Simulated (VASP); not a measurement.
# Sr (Fm-3m) in VASP: further runs

The runs below take Sr through single point, with LDA.

Everything below comes from runs of VASP 6.6.1. Logs are shortened: lines on timing, memory, paths and dates and some standing lists are left out, and cuts for length are marked.

### Step 1. The cell of the first run

It takes space group Fm-3m (No. 225, cubic). Conventional cell: a = 4.439 Å, b = 4.439 Å, c = 4.439 Å, α = 90.00°, β = 90.00°, γ = 90.00°. Within 4.1 Å of Sr (site symmetry m-3m) lie 12 Sr at 3.14 Å.

### Step 2. Single point, LDA (21.87 Å³/atom)

INCAR reads:

```
SYSTEM = Sr
PREC     = Accurate       ! precision mode
ENCUT    = 500            ! plane-wave cutoff, eV
EDIFF    = 1E-6           ! SCF threshold, eV
ISMEAR   = -1             ! smearing method
SIGMA    = 0.05           ! smearing width, eV
LREAL    = .False.        ! projectors in reciprocal space
LASPH    = .True.         ! aspherical terms in the spheres
NELM     = 120            ! most SCF steps
ALGO     = Normal         ! electronic algorithm
ISIF     = 2              ! what is computed and relaxed
LWAVE    = .False.        ! write WAVECAR
LCHARG   = .False.        ! write CHGCAR
GGA      = CA             ! functional
NBANDS   = 11             ! bands
GGA_COMPAT= .False.
```

KPOINTS reads:

```
regular mesh
0
Gamma
  13 13 13
  0 0 0
```

POSCAR reads:

```
Sr
1.0
    0.0000000000      2.2194746908      2.2194746908
    2.2194746908      0.0000000000      2.2194746908
    2.2194746908      2.2194746908      0.0000000000
Sr
1
Direct
    0.0000000000      0.0000000000      0.0000000000
```

Potentials or basis: VASP PAW LDA potentials, release 64 (Sr_sv).

Started as:

```sh
$ cat potpaw_LDA.64/Sr_sv/POTCAR > POTCAR
$ mpirun -np 1 vasp_std > vasp.out
```

OUTCAR:

```text
SYSTEM = Sr
   PREC = Accurate
   ENCUT = 500
   EDIFF = 1E-6
   ISMEAR = -1
   LREAL = .False.
   LASPH = .True.
   NELM = 120
   ISIF = 2
   GGA = CA

 ion  position               nearest neighbor table
   1  0.000  0.000  0.000-

  LATTYP: Found a face centered cubic cell.
 ALAT       =     4.4389493816

  Lattice vectors:

 A1 = (   0.0000000000,   2.2194746908,   2.2194746908)
 A2 = (   2.2194746908,   0.0000000000,   2.2194746908)
 A3 = (   2.2194746908,   2.2194746908,   0.0000000000)

Analysis of symmetry for initial positions (statically):
=====================================================================
 Subroutine PRICEL returns:
 Original cell was already a primitive cell.

 Routine SETGRP: Setting up the symmetry group for a
 face centered cubic supercell.

 Subroutine GETGRP returns: Found 48 space group operations
 (whereof 48 operations were pure point group operations)
 out of a pool of 48 trial point group operations.

The static configuration has the point symmetry O_h .

Analysis of symmetry for dynamics (positions and initial velocities):
=====================================================================
 Subroutine PRICEL returns:
 Original cell was already a primitive cell.

 Routine SETGRP: Setting up the symmetry group for a
 face centered cubic supercell.

 Subroutine GETGRP returns: Found 48 space group operations
 (whereof 48 operations were pure point group operations)
 out of a pool of 48 trial point group operations.

The dynamic configuration has the point symmetry O_h .

 Subroutine INISYM returns: Found 48 space group operations
 (whereof 48 operations are pure point group operations),
 and found     1 'primitive' translations

----------------------------------------------------------------------------------------

                                     Primitive cell

  volume of cell :      21.8666

  direct lattice vectors                    reciprocal lattice vectors
     0.000000000  2.219474691  2.219474691    -0.225278532  0.225278532  0.225278532
     2.219474691  0.000000000  2.219474691     0.225278532 -0.225278532  0.225278532
     2.219474691  2.219474691  0.000000000     0.225278532  0.225278532 -0.225278532

  length of vectors
     3.138811209  3.138811209  3.138811209     0.390193863  0.390193863  0.390193863

  position of ions in fractional coordinates (direct lattice)
     0.000000000  0.000000000  0.000000000

  ion indices of the primitive-cell ions
   primitive index   ion index
                 1           1

----------------------------------------------------------------------------------------

 KPOINTS: regular mesh

Automatic generation of k-mesh.
 Grid dimensions read from file:
 generate k-points for:   13   13   13

 Generating k-lattice:

  Cartesian coordinates                     Fractional coordinates (reciprocal lattice)
    -0.017329118  0.017329118  0.017329118     0.076923077  0.000000000  0.000000000
     0.017329118 -0.017329118  0.017329118     0.000000000  0.076923077  0.000000000
     0.017329118  0.017329118 -0.017329118     0.000000000  0.000000000  0.076923077

  Length of vectors
     0.030014913  0.030014913  0.030014913

  Shift w.r.t. Gamma in fractional coordinates (k-lattice)
     0.000000000  0.000000000  0.000000000

 Subroutine IBZKPT returns following result:
 ===========================================

 Found     84 irreducible k-points:

 Following reciprocal coordinates:
            Coordinates               Weight
  0.000000  0.000000  0.000000      1.000000
  0.076923  0.000000  0.000000      8.000000
  0.153846  0.000000  0.000000      8.000000
  0.230769  0.000000  0.000000      8.000000
  0.307692  0.000000  0.000000      8.000000
  0.384615  0.000000  0.000000      8.000000
[... 16 lines left out ...]
  0.384615  0.153846  0.000000     24.000000
  0.461538  0.153846  0.000000     24.000000
 [... further k-points ...]
   k-points           NKPTS =     84   k-points in BZ     NKDIM =     84   number of bands    NBANDS=     11
   number of dos      NEDOS =    301   number of ions     NIONS =      1
   total plane-waves  NPLWV =  13824
   dimension x,y,z NGX =    24 NGY =   24 NGZ =   24
   dimension x,y,z NGXF=    48 NGYF=   48 NGZF=   48
   ions per type =               1
   NGX,Y,Z   is equivalent  to a cutoff of  12.71, 12.71, 12.71 a.u.
   NGXF,Y,Z  is equivalent  to a cutoff of  25.42, 25.42, 25.42 a.u.
 SYSTEM =  Sr
   PREC   = accura    normal or accurate (medium, high low for compatibility)
   ISTART =      0    job   : 0-new  1-cont  2-samecut
   ICHARG =      2    charge: 1-file 2-atom 10-const
   ISPIN  =      1    spin polarized calculation?
   LNONCOLLINEAR =      F non collinear calculations
   LSORBIT =      F    spin-orbit coupling
   LASPH  =      T    aspherical Exc in radial PAW
   ENCUT  =  500.0 eV  36.75 Ry    6.06 a.u.   5.72  5.72  5.72*2*pi/ulx,y,z
   NELM   =    120;   NELMIN=  2; NELMDL= -5     # of ELM steps
   EDIFF  = 0.1E-05   stopping-criterion for ELM
   LREAL  =      F    real-space projection
   EDIFFG = 0.1E-04   stopping-criterion for IOM
   NSW    =      0    number of steps for IOM
   IBRION =     -1    ionic relax: 0-MD 1-quasi-New 2-CG
   NFREE  =      0    steps in history (QN), initial steepest desc. (CG)
   ISIF   =      2    stress and relaxation
   ISYM   =      2    0-nonsym 1-usesym 2-fastsym
   POTIM  = 0.5000    time-step for ionic-motion
   TEBEG  =    0.0;   TEEND  =   0.0 temperature during run
   PSTRESS=    0.0 pullay stress
   NELECT =      10.0000    total number of electrons
   NUPDOWN=      -1.0000    fix difference up-down
   EMIN   =  10.00;   EMAX   =-10.00  energy-range for DOS
   EFERMI =   0.00;   METHOD = LEGACY
   ISMEAR =    -1;   SIGMA  =   0.05  broadening in eV -4-tet -1-fermi 0-gaus
   EFERMI_NEDOS =   21; number of points for ismear=-14 and -15
   IALGO  =     38    algorithm
   IMIX   =      4    mixing-type and parameters
     AMIX     =   0.40;   BMIX     =  1.00
     AMIX_MAG =   1.60;   BMIX_MAG =  1.00
  volume/ion in A,a.u.               =      21.87       147.56
  Fermi-wavevector in a.u.,A,eV,Ry     =   1.261289  2.383491 21.644830  1.590850
  Thomas-Fermi vector in A             =   2.394756
   LORBIT       =      0    0 simple, 1 ext, 2 COOP (PROOUT), +10 PAW based schemes
   GGA     = CA    functional components
   LHFCALC =     F    Hartree Fock is set to
   AEXX    =    0.0000 exact exchange contribution
   IVDW    =     0    specifies the selected vdW correction
   LEPSILON=     F    determine dielectric tensor
   LRPA    =     F    only Hartree local field effects (RPA)
 non-spin polarized calculation
  energy-cutoff  :      500.00
  volume of cell :       21.87
 maximum number of plane-waves:       568
   NGX = 11   NGY = 11   NGZ = 11

 number of electron      10.0000000 magnetization

 Free energy of the ion-electron system (eV)
  ---------------------------------------------------
  ext. energy  EPLUGINS =         0.00000000
  ---------------------------------------------------
  free energy    TOTEN  =        -0.23733402 eV

  energy without entropy =       -0.22819085  energy(sigma->0) =       -0.23276243

 E-fermi :   5.7623     XC(G=0): -11.0864

 val. band max:        5.7572226109   @ k =   0.3846   0.3077   0.0769
 cond. band min:       5.7866644137   @ k =  -0.3077   0.2308   0.0769
 fundamental gap:      0.0294418028
 Fermi energy:         5.7623086654

 k-point     1 :       0.0000    0.0000    0.0000
  band No.  band energies     occupation
      1     -29.8819      2.00000
      2     -10.4036      2.00000
      3     -10.4036      2.00000
      4     -10.4036      2.00000
      5       2.1649      2.00000
      6       9.0278      0.00000
      7       9.0278      0.00000
      8       9.0278      0.00000
      9      12.8073      0.00000
     10      12.8073      0.00000
     11      16.3802      0.00000

 k-point     2 :       0.0769    0.0000    0.0000
  band No.  band energies     occupation
      1     -29.8500      2.00000
      2     -10.6146      2.00000
      3     -10.4252      2.00000
      4     -10.4252      2.00000
      5       2.4510      2.00000
      6       8.7295      0.00000
      7       9.1541      0.00000
      8       9.1541      0.00000
      9      12.5916      0.00000
     10      12.5916      0.00000
     11      16.9992      0.00000

 k-point     3 :       0.1538    0.0000    0.0000
  band No.  band energies     occupation
      1     -29.7600      2.00000
      2     -11.1644      2.00000
      3     -10.4841      2.00000
      4     -10.4841      2.00000
      5       3.1746      2.00000
      6       8.1643      0.00000
      7       9.4198      0.00000
      8       9.4198      0.00000
      9      12.2417      0.00000
     10      12.2417      0.00000
     11      17.9319      0.00000

 k-point     4 :       0.2308    0.0000    0.0000
  band No.  band energies     occupation
      1     -29.6295      2.00000
      2     -11.8727      2.00000
      3     -10.5653      2.00000
      4     -10.5653      2.00000
      5       3.9465      2.00000
      6       7.9095      0.00000
      7       9.4679      0.00000
      8       9.4679      0.00000
      9      12.3884      0.00000
     10      12.3884      0.00000
     11      17.1609      0.00000
[... 239 lines left out ...]
 k-point    22 :       0.3077    0.1538    0.0000
  band No.  band energies     occupation
      1     -29.4955      2.00000
      2     -12.1695      2.00000
      3     -10.8519      2.00000
      4     -10.8506      2.00000
      5       4.7878      2.00000
      6       6.8809      0.00000
      7       8.6792      0.00000
      8      10.3537      0.00000
      9      12.1089      0.00000
     10      14.1807      0.00000
     11      19.0864      0.00000

 k-point    23 :       0.3846    0.1538    0.0000
  band No.  band energies     occupation
      1     -29.3681      2.00000
      2     -12.6972      2.00000
      3     -10.9986      2.00000
      4     -10.9132      2.00000
      5       4.9883      2.00000
      6       7.2554      0.00000
      7       8.3313      0.00000
      8      10.0555      0.00000
      9      13.5855      0.00000
     10      15.1668      0.00000
     11      18.4802      0.00000

 k-point    24 :       0.4615    0.1538    0.0000
  band No.  band energies     occupation
      1     -29.2702      2.00000
      2     -13.0701      2.00000
      3     -11.1477      2.00000
      4     -10.9277      2.00000
      5       4.9855      2.00000
      6       7.2241      0.00000
      7       8.9804      0.00000
      8       9.7022      0.00000
      9      15.0194      0.00000
     10      15.8782      0.00000
     11      18.4277      0.00000

 [... further k-points ...]

------------------------ aborting loop because EDIFF is reached ----------------------------------------

  FORCE on cell =-STRESS in cart. coord.  units (eV):
  Direction    XX          YY          ZZ          XY          YZ          ZX
  --------------------------------------------------------------------------------------
  -------------------------------------------------------------------------------------
  Total        4.4506248      4.4506248      4.4506248      0.0000000      0.0000000     -0.0000000
  in kB      326.1001371    326.1001371    326.1001371      0.0000000      0.0000000     -0.0000000
  external PRESSURE =     326.1001371 kB  Pullay stress =       0.0000000 kB

 VOLUME and BASIS-vectors are now :
 -----------------------------------------------------------------------------
  energy-cutoff  :      500.00
  volume of cell :       21.87
      direct lattice vectors                 reciprocal lattice vectors
     0.000000000  2.219474691  2.219474691    -0.225278532  0.225278532  0.225278532
     2.219474691  0.000000000  2.219474691     0.225278532 -0.225278532  0.225278532
     2.219474691  2.219474691  0.000000000     0.225278532  0.225278532 -0.225278532

 POSITION                                       TOTAL-FORCE (eV/Angst)
 -----------------------------------------------------------------------------------
      0.00000      0.00000      0.00000         0.000000     -0.000000      0.000000
 -----------------------------------------------------------------------------------
    total drift:                                0.000000      0.000000      0.000000

  FREE ENERGIE OF THE ION-ELECTRON SYSTEM (eV)
  ---------------------------------------------------
  free  energy   TOTEN  =        -0.2373340216 eV

  energy  without entropy=       -0.2281908451  energy(sigma->0) =       -0.23276243
```

Wall time 7.4 s (1 thread of Intel Xeon 8481C, shared host); peak memory 0.14 GiB.

Results:

- Free energy: -0.2373 eV
- Pressure: 32.6 GPa
- Band gap on the k mesh: zero (bands 5 and 6 overlap by 1.97 eV)

Levels at points of the mesh, in eV from the Fermi level:
```csv
k point,band 2,band 3,band 4,band 5,band 6,band 7,band 8,band 9
"(0.00, 0.00, 0.00)",-16.17,-16.17,-16.17,-3.60,3.27,3.27,3.27,7.04
```

Caveat: the cell stands under pressure.

### Step 3. Single point, LDA (46.16 Å³/atom)

This run uses another cell than the first one, of 46.16 Å³/atom.

INCAR reads:

```
SYSTEM = Sr
PREC = Accurate ; ENCUT = 520
EDIFF = 1E-6 ; ISMEAR = -1
SIGMA = 0.05 ; LREAL = .False.
LASPH = .True. ; NELM = 80
ALGO = Normal ; ISIF = 2
LWAVE = .False. ; LCHARG = .False.
GGA = CA ; NBANDS = 11
```

KPOINTS reads:

```
Automatic mesh
0
Gamma
  13 13 13
  0 0 0
```

POSCAR reads:

```
Sr
1.0
    0.0000000000      2.8472169528      2.8472169528
    2.8472169528      0.0000000000      2.8472169528
    2.8472169528      2.8472169528      0.0000000000
Sr
1
Direct
    0.0000000000      0.0000000000      0.0000000000
```

Potentials or basis: VASP PAW LDA potentials, release 64 (Sr_sv).

Started as:

```sh
$ cat potpaw_LDA.64/Sr_sv/POTCAR > POTCAR
$ mpirun -np 1 vasp_std > vasp.out
```

Wall time 27 s (1 thread of Intel Xeon 8481C, shared host); peak memory 0.17 GiB.

It converged, with:

| Quantity | Value |
| --- | --- |
| Free energy | -1.8956 eV |
| Pressure | 0.8 GPa |

Levels at points of the mesh, in eV from the Fermi level:
| k point | band 3 | band 4 | band 5 | band 6 | band 7 | band 8 |
| --- | --- | --- | --- | --- | --- | --- |
| (0.00, 0.00, 0.00) | -18.10 | -18.10 | -3.94 | 2.40 | 2.40 | 2.40 |

### Step 4. Single point, LDA (41.30 Å³/atom)

This run uses another cell than the first one, of 41.30 Å³/atom.

INCAR reads:

```
SYSTEM = Sr
PREC = Accurate
ENCUT = 520
EDIFF = 1E-6
ISMEAR = -1
SIGMA = 0.05
LREAL = .FALSE.
LASPH = .TRUE.
NELM = 60
ALGO = Normal
ISIF = 2
LWAVE = .FALSE.
LCHARG = .FALSE.
GGA = CA
NBANDS = 11
```

KPOINTS reads:

```
Automatic mesh
0
G
  13 13 13
  0 0 0
```

POSCAR reads:

```
Sr
1.0
    0.0000000000      2.7435886718      2.7435886718
    2.7435886718      0.0000000000      2.7435886718
    2.7435886718      2.7435886718      0.0000000000
Sr
1
Direct
    0.0000000000      0.0000000000      0.0000000000
```

Started as:

```sh
$ cat potpaw_LDA.64/Sr_sv/POTCAR > POTCAR
$ mpirun -np 1 vasp_std > vasp.out
```

Run time: 27 s. Hardware: 1 thread of Oxide Virtual Turin-like, shared host; peak memory 0.14 GiB.

It converged, with:

| Property | Result |
| --- | --- |
| Free energy | -1.8410 eV |
| Pressure | 3.0 GPa |

Levels at points of the mesh, in eV from the Fermi level:
```csv
k point,band 1,band 2,band 3,band 4,band 5,band 6,band 7,band 8,band 9,band 10
"(0.00, 0.00, 0.00)",-35.95,-17.83,-17.83,-17.83,-4.05,2.54,2.54,2.54,4.52,4.52
```

### Step 5. The runs side by side

| cell | cutoff (eV) | pressure (GPa) |
| --- | --- | --- |
| a = 3.139 Å, angles 60.0°, 1 atom | 500 | 32.6 |
| a = 4.027 Å, angles 60.0°, 1 atom | 520 | 0.8 |
| a = 3.880 Å, angles 60.0°, 1 atom | 520 | 3.0 |

Alike in all rows: task single point; level LDA; potentials or basis VASP PAW LDA potentials, release 64 (Sr_sv); no spin polarisation; k mesh 13 × 13 × 13; smearing fermi-dirac 0.05 eV.

Caveats: the cell stands under pressure (at least some runs).

Total energies depend on the potentials used, so only differences within one code and one set of settings carry meaning.

The gap in the log of VASP goes by the Fermi energy; the results here count the filled bands.